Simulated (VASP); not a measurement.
The system is SiNi.

```
Ni Si
1.0
     4.50369    0.00000    0.00000
     0.00000    4.50369    0.00000
     0.00000    0.00000    4.50369
Ni Si
4 4
Direct
  0.14950 0.14950 0.14950
  0.64950 0.35050 0.85050
  0.85050 0.64950 0.35050
  0.35050 0.85050 0.64950
  0.84683 0.84683 0.84683
  0.34683 0.65317 0.15317
  0.15317 0.34683 0.65317
  0.65317 0.15317 0.34683
```

Base run:

| Quantity | Value |
| --- | --- |
| Program | VASP 6.6.1 |
| Functional | PBEsol |
| Potentials or basis | VASP PAW PBE potentials, release 64 (Ni_sv_GW, Si) |
| Cutoff | 690 eV |
| k mesh | 5 × 5 × 5 |
| Occupations | fermi-dirac, width 0.05 eV |
| Spin | collinear spin, ferromagnetic start |
| Starting moments | [1.25, 1.25, 1.25, 1.25, 0.0, 0.0, 0.0, 0.0] μB |
| Fixed moment | 5 μB |

Its results: pressure 5.0 GPa; site moments Ni +0.84; Si +0.19 μB; largest force 0.193 eV/Å.

Problem. The run is repeated on the same cell with these changes: fixed moment from 5 μB to 6 μB; moments at the start from [1.25, 1.25, 1.25, 1.25, 0.0, 0.0, 0.0,  to [1.5, 1.5, 1.5, 1.5, 0.0, 0.0, 0.0, 0.0]. What comes out?

Solution. Pressure 8.6 GPa; site moments Ni +0.99; Si +0.23 μB; largest force 0.222 eV/Å.

Caveats: the cell stands under pressure; the PAW data sets were made with another functional, which shifts forces and pressure a little; the total moment is fixed, so each spin has its own Fermi level and the state may be an excited one.

Time and hardware: of two timed runs behind this (PBEsol single point; inputs of 8 atoms), the shorter took 7.1 min of wall time and the longer 8.4 min, on one MPI rank of AMD EPYC 7R43 (Zen 3) or Intel Xeon Platinum 8259CL (Skylake/Cascade Lake). Launch command: `mpirun -np 1 vasp_std > vasp.out`. The hosts were shared with other jobs, which can slow a run.
